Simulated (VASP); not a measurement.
# HfMo2As4 (P-6m2) in VASP: single point with PBE

Aim: the single point of HfMo2As4 with PBE.

All numbers are computed with VASP 6.6.1; they aren't measurements. Logs are shortened: lines on timing, memory, paths and dates and some standing lists are left out, and cuts for length are marked.

## (1) The cell of the first run

Symmetry: P-6m2, No. 187, hexagonal system. The conventional cell has a = 4.556 Å, b = 4.556 Å, c = 8.224 Å, α = 90.00°, β = 90.00°, γ = 120.00°. Hf (site symmetry -6m2) has 9 As at 2.63 to 3.02 Å within 3.5 Å. Mo (site symmetry -6m2) has 3 As at 2.63 Å and 3 Mo at 2.63 Å within 3.5 Å. Mo (site symmetry -6m2) has 5 As at 2.62 to 2.63 Å and 3 Mo at 2.63 Å within 3.5 Å. As (site symmetry 3m) has 1 Mo at 2.62 Å and 4 As at 2.98 to 3.02 Å and 3 Hf at 3.02 Å within 3.5 Å. Within 3.5 Å of As (site symmetry -6m2) lie 3 Hf at 2.63 Å and 6 As at 3.02 Å. Within 3.5 Å of As (site symmetry -6m2) lie 6 Mo at 2.63 Å.

The cell was generated, and may not be a known phase.

## (2) Single point, PBE

INCAR

```
ALGO = Normal ; EDIFF = 1E-6
ENCUT = 500 ; GGA = PE
GGA_COMPAT = False ; ISIF = 2
ISMEAR = 0 ; LASPH = True
LCHARG = False ; LREAL = False
LWAVE = False ; NBANDS = 38
NELM = 120 ; PREC = Accurate
SIGMA = 0.2
```

KPOINTS

```
k-points
0
Gamma
  4 4 2
```

POSCAR

```
HfMo2As4
1.0
    4.5564143782     -0.0000000030      0.0000000000
   -2.2782071865      3.9459706032      0.0000000000
    0.0000000000      0.0000000000      8.2235201358
Hf Mo As
1 2 4
Direct
    0.0000000000      0.0000000000      0.0000000000
    0.3333333333      0.6666666667      0.5000000000
    0.6666666667      0.3333333333      0.5000000000
    0.6666666667      0.3333333333      0.8187129660
    0.6666666667      0.3333333333      0.1812870340
    0.3333333333      0.6666666667      0.0000000000
    0.0000000000      0.0000000000      0.5000000000
```

Potentials or basis: VASP PAW PBE potentials, release 64 (Hf_pv, Mo_sv, As).

Started as:

```bash
$ cat potpaw_PBE.64/Hf_pv/POTCAR potpaw_PBE.64/Mo_sv/POTCAR potpaw_PBE.64/As/POTCAR > POTCAR
$ mpirun -np 1 vasp_std > vasp.out
```

OUTCAR:

```text
EDIFF = 1E-6
   ENCUT = 500
   GGA = PE
   ISIF = 2
   ISMEAR = 0
   LASPH = True
   LREAL = False
   NELM = 120
   PREC = Accurate

 ion  position               nearest neighbor table
   1  0.000  0.000  0.000-   6 2.63   6 2.63   6 2.63   4 3.02   5 3.02   5 3.02   4 3.02   5 3.02
                             4 3.02
   2  0.333  0.667  0.500-   7 2.63   3 2.63   3 2.63   7 2.63   7 2.63   3 2.63
   3  0.667  0.333  0.500-   4 2.62   5 2.62   7 2.63   2 2.63   2 2.63   7 2.63   7 2.63   2 2.63

   4  0.667  0.333  0.819-   3 2.62   1 3.02   1 3.02   1 3.02
   5  0.667  0.333  0.181-   3 2.62   1 3.02   1 3.02   1 3.02
   6  0.333  0.667  0.000-   1 2.63   1 2.63   1 2.63
   7  0.000  0.000  0.500-   2 2.63   3 2.63   3 2.63   2 2.63   3 2.63   2 2.63

  LATTYP: Found a hexagonal cell.
 ALAT       =     4.5564143782
 C/A-ratio  =     1.8048227078

  Lattice vectors:

 A1 = (   4.5564143782,  -0.0000000030,   0.0000000000)
 A2 = (  -2.2782071865,   3.9459706032,   0.0000000000)
 A3 = (   0.0000000000,   0.0000000000,   8.2235201358)

Analysis of symmetry for initial positions (statically):
=====================================================================
 Subroutine PRICEL returns:
 Original cell was already a primitive cell.

 Routine SETGRP: Setting up the symmetry group for a
 hexagonal supercell.

 Subroutine GETGRP returns: Found 12 space group operations
 (whereof 12 operations were pure point group operations)
 out of a pool of 24 trial point group operations.

The static configuration has the point symmetry D_3h.

Analysis of symmetry for dynamics (positions and initial velocities):
=====================================================================
 Subroutine PRICEL returns:
 Original cell was already a primitive cell.

 Routine SETGRP: Setting up the symmetry group for a
 hexagonal supercell.

 Subroutine GETGRP returns: Found 12 space group operations
 (whereof 12 operations were pure point group operations)
 out of a pool of 24 trial point group operations.

The dynamic configuration has the point symmetry D_3h.

 Subroutine INISYM returns: Found 12 space group operations
 (whereof 12 operations are pure point group operations),
 and found     1 'primitive' translations

----------------------------------------------------------------------------------------

                                     Primitive cell

  volume of cell :     147.8546

  direct lattice vectors                    reciprocal lattice vectors
     4.556414378 -0.000000003  0.000000000     0.219470820  0.126711537  0.000000000
    -2.278207186  3.945970603  0.000000000     0.000000000  0.253423074  0.000000000
     0.000000000  0.000000000  8.223520136     0.000000000  0.000000000  0.121602426

  length of vectors
     4.556414378  4.556414378  8.223520136     0.253423074  0.253423074  0.121602426

  position of ions in fractional coordinates (direct lattice)
     0.000000000  0.000000000  0.000000000
     0.333333333  0.666666667  0.500000000
     0.666666667  0.333333333  0.500000000
     0.666666667  0.333333333  0.818712966
     0.666666667  0.333333333  0.181287034
     0.333333333  0.666666667  0.000000000
     0.000000000  0.000000000  0.500000000

  ion indices of the primitive-cell ions
   primitive index   ion index
                 1           1
                 2           2
                 3           3
                 4           4
                 5           5
                 6           6
                 7           7

----------------------------------------------------------------------------------------

 KPOINTS: k-points

Automatic generation of k-mesh.
 Grid dimensions read from file:
 generate k-points for:    4    4    2

 Generating k-lattice:

  Cartesian coordinates                     Fractional coordinates (reciprocal lattice)
     0.054867705  0.031677884  0.000000000     0.250000000 -0.000000000  0.000000000
     0.000000000  0.063355769  0.000000000     0.000000000  0.250000000  0.000000000
     0.000000000  0.000000000  0.060801213     0.000000000  0.000000000  0.500000000

  Length of vectors
     0.063355769  0.063355769  0.060801213

  Shift w.r.t. Gamma in fractional coordinates (k-lattice)
     0.000000000  0.000000000  0.000000000

 Subroutine IBZKPT returns following result:
 ===========================================

 Found      8 irreducible k-points:

 Following reciprocal coordinates:
            Coordinates               Weight
  0.000000  0.000000  0.000000      1.000000
  0.250000  0.000000  0.000000      6.000000
  0.500000  0.000000  0.000000      3.000000
  0.250000  0.250000  0.000000      6.000000
  0.000000  0.000000  0.500000      1.000000
  0.250000  0.000000  0.500000      6.000000
  0.500000  0.000000  0.500000      3.000000
  0.250000  0.250000  0.500000      6.000000
   k-points           NKPTS =      8   k-points in BZ     NKDIM =      8   number of bands    NBANDS=     38
   number of dos      NEDOS =    301   number of ions     NIONS =      7
   total plane-waves  NPLWV =  77760
   dimension x,y,z NGX =    36 NGY =   36 NGZ =   60
   dimension x,y,z NGXF=    72 NGYF=   72 NGZF=  120
   ions per type =               1   2   4
   NGX,Y,Z   is equivalent  to a cutoff of  13.14, 13.14, 12.13 a.u.
   NGXF,Y,Z  is equivalent  to a cutoff of  26.27, 26.27, 24.26 a.u.
 SYSTEM =  unknown system
   PREC   = accura    normal or accurate (medium, high low for compatibility)
   ISTART =      0    job   : 0-new  1-cont  2-samecut
   ICHARG =      2    charge: 1-file 2-atom 10-const
   ISPIN  =      1    spin polarized calculation?
   LNONCOLLINEAR =      F non collinear calculations
   LSORBIT =      F    spin-orbit coupling
   LASPH  =      T    aspherical Exc in radial PAW
   ENCUT  =  500.0 eV  36.75 Ry    6.06 a.u.   8.31  8.31 14.99*2*pi/ulx,y,z
   NELM   =    120;   NELMIN=  2; NELMDL= -5     # of ELM steps
   EDIFF  = 0.1E-05   stopping-criterion for ELM
   LREAL  =      F    real-space projection
   EDIFFG = 0.1E-04   stopping-criterion for IOM
   NSW    =      0    number of steps for IOM
   IBRION =     -1    ionic relax: 0-MD 1-quasi-New 2-CG
   NFREE  =      0    steps in history (QN), initial steepest desc. (CG)
   ISIF   =      2    stress and relaxation
   ISYM   =      2    0-nonsym 1-usesym 2-fastsym
   POTIM  = 0.5000    time-step for ionic-motion
   TEBEG  =    0.0;   TEEND  =   0.0 temperature during run
   PSTRESS=    0.0 pullay stress
   NELECT =      58.0000    total number of electrons
   NUPDOWN=      -1.0000    fix difference up-down
   EMIN   =  10.00;   EMAX   =-10.00  energy-range for DOS
   EFERMI =   0.00;   METHOD = LEGACY
   ISMEAR =     0;   SIGMA  =   0.20  broadening in eV -4-tet -1-fermi 0-gaus
   EFERMI_NEDOS =   21; number of points for ismear=-14 and -15
   IALGO  =     38    algorithm
   IMIX   =      4    mixing-type and parameters
     AMIX     =   0.40;   BMIX     =  1.00
     AMIX_MAG =   1.60;   BMIX_MAG =  1.00
  volume/ion in A,a.u.               =      21.12       142.54
  Fermi-wavevector in a.u.,A,eV,Ry     =   1.198411  2.264669 19.540546  1.436190
  Thomas-Fermi vector in A             =   2.334301
   LORBIT       =      0    0 simple, 1 ext, 2 COOP (PROOUT), +10 PAW based schemes
   GGA     = PE    functional components
   LHFCALC =     F    Hartree Fock is set to
   AEXX    =    0.0000 exact exchange contribution
   IVDW    =     0    specifies the selected vdW correction
   LEPSILON=     F    determine dielectric tensor
   LRPA    =     F    only Hartree local field effects (RPA)
 non-spin polarized calculation
 Gauss-broadening in eV      SIGMA  =   0.20
  energy-cutoff  :      500.00
  volume of cell :      147.85
 maximum number of plane-waves:      3764
 NGX is ok and might be reduce to    36

 number of electron      57.9999996 magnetization

 Free energy of the ion-electron system (eV)
  ---------------------------------------------------
  ext. energy  EPLUGINS =         0.00000000
  ---------------------------------------------------
  free energy    TOTEN  =       -48.17087675 eV

  energy without entropy =      -47.97317994  energy(sigma->0) =      -48.07202834

 E-fermi :   6.1101     XC(G=0): -10.6269

 val. band max:        6.0734446569   @ k =   0.2500   0.2500   0.5000
 cond. band min:       6.1524884025   @ k =   0.2500   0.0000   0.5000
 fundamental gap:      0.0790437456
 Fermi energy:         6.1101259870

 k-point     1 :       0.0000    0.0000    0.0000
  band No.  band energies     occupation
      1     -54.7894      2.00000
      2     -54.5227      2.00000
      3     -29.1644      2.00000
      4     -29.1644      2.00000
      5     -29.0480      2.00000
      6     -28.8008      2.00000
[... 30 lines left out ...]
     37       8.2272      0.00000
     38       8.2272      0.00000

 k-point     2 :       0.2500    0.0000    0.0000
  band No.  band energies     occupation
      1     -54.7594      2.00000
      2     -54.5537      2.00000
      3     -29.2094      2.00000
      4     -29.0866      2.00000
      5     -29.0220      2.00000
      6     -28.8271      2.00000
[... 30 lines left out ...]
     37       8.9784      0.00000
     38       9.2161      0.00000

 k-point     3 :       0.5000    0.0000    0.0000
  band No.  band energies     occupation
      1     -54.7151      2.00000
      2     -54.5989      2.00000
      3     -29.2502      2.00000
      4     -28.9857      2.00000
      5     -28.9818      2.00000
      6     -28.8636      2.00000
[... 30 lines left out ...]
     37       8.6330      0.00000
     38       8.9572      0.00000

 k-point     4 :       0.2500    0.2500    0.0000
  band No.  band energies     occupation
      1     -54.7151      2.00000
      2     -54.5990      2.00000
      3     -29.2766      2.00000
      4     -28.9857      2.00000
      5     -28.9152      2.00000
      6     -28.8635      2.00000
[... 30 lines left out ...]
     37       9.2437      0.00000
     38       9.5564      0.00000

 k-point     5 :       0.0000    0.0000    0.5000
  band No.  band energies     occupation
      1     -54.7894      2.00000
      2     -54.5227      2.00000
      3     -29.1644      2.00000
      4     -29.1644      2.00000
      5     -29.0480      2.00000
      6     -28.8008      2.00000
[... 30 lines left out ...]
     37       7.8700      0.00000
     38       7.8700      0.00000

 k-point     6 :       0.2500    0.0000    0.5000
  band No.  band energies     occupation
      1     -54.7594      2.00000
      2     -54.5537      2.00000
      3     -29.2094      2.00000
      4     -29.0866      2.00000
      5     -29.0220      2.00000
      6     -28.8271      2.00000
[... 30 lines left out ...]
     37       8.8539      0.00000
     38       9.1166      0.00000

 k-point     7 :       0.5000    0.0000    0.5000
  band No.  band energies     occupation
      1     -54.7151      2.00000
      2     -54.5989      2.00000
      3     -29.2502      2.00000
      4     -28.9857      2.00000
      5     -28.9818      2.00000
      6     -28.8636      2.00000
[... 30 lines left out ...]
     37       9.1851      0.00000
     38       9.7212      0.00000

 k-point     8 :       0.2500    0.2500    0.5000
  band No.  band energies     occupation
      1     -54.7151      2.00000
      2     -54.5990      2.00000
      3     -29.2766      2.00000
      4     -28.9857      2.00000
      5     -28.9151      2.00000
      6     -28.8635      2.00000
[... 30 lines left out ...]
     37       9.2163      0.00000
     38       9.4621      0.00000

------------------------ aborting loop because EDIFF is reached ----------------------------------------

  FORCE on cell =-STRESS in cart. coord.  units (eV):
  Direction    XX          YY          ZZ          XY          YZ          ZX
  --------------------------------------------------------------------------------------
  -------------------------------------------------------------------------------------
  Total       -0.0834717     -0.0834717     -0.1375584     -0.0000000      0.0000000      0.0000000
  in kB       -0.9045129     -0.9045129     -1.4906058     -0.0000000      0.0000000      0.0000000
  external PRESSURE =      -1.0998772 kB  Pullay stress =       0.0000000 kB

 VOLUME and BASIS-vectors are now :
 -----------------------------------------------------------------------------
  energy-cutoff  :      500.00
  volume of cell :      147.85
      direct lattice vectors                 reciprocal lattice vectors
     4.556414378 -0.000000003  0.000000000     0.219470820  0.126711537  0.000000000
    -2.278207186  3.945970603  0.000000000     0.000000000  0.253423074  0.000000000
     0.000000000  0.000000000  8.223520136     0.000000000  0.000000000  0.121602426

 POSITION                                       TOTAL-FORCE (eV/Angst)
 -----------------------------------------------------------------------------------
      0.00000      0.00000      0.00000        -0.000000      0.000000      0.000000
      0.00000      2.63065      4.11176        -0.000000     -0.000000      0.000000
      2.27821      1.31532      4.11176        -0.000000      0.000000      0.000000
      2.27821      1.31532      6.73270        -0.000000     -0.000000      0.046212
      2.27821      1.31532      1.49082         0.000000     -0.000000     -0.046212
      0.00000      2.63065      0.00000         0.000000      0.000000      0.000000
      0.00000      0.00000      4.11176        -0.000000      0.000000      0.000000
 -----------------------------------------------------------------------------------
    total drift:                                0.000000     -0.000000     -0.000000

  FREE ENERGIE OF THE ION-ELECTRON SYSTEM (eV)
  ---------------------------------------------------
  free  energy   TOTEN  =       -48.1708767481 eV

  energy  without entropy=      -47.9731799394  energy(sigma->0) =      -48.07202834
```

It took 57 s on 1 thread of Intel Xeon (Emerald Rapids), shared host; peak memory 0.28 GiB.

Results:

```
Free energy            : -48.1709 eV
Pressure               : -0.1 GPa
Largest force          : 0.046 eV/Å
Band gap on the k mesh : zero (bands 29 and 30 overlap by 0.12 eV)
```

Forces in eV/Å, atoms in the order of the input:
```
Hf   0.000  0.000  0.000
Mo   0.000  0.000  0.000
Mo   0.000  0.000  0.000
As   0.000  0.000  0.046
As   0.000  0.000 -0.046
As   0.000  0.000  0.000
As   0.000  0.000  0.000
```

Caveat: the k points lie up to 0.40 Å⁻¹ apart; spin-orbit coupling is left out, which moves the levels of the heavy elements.

The gap in the log of VASP goes by the Fermi energy; the results here count the filled bands.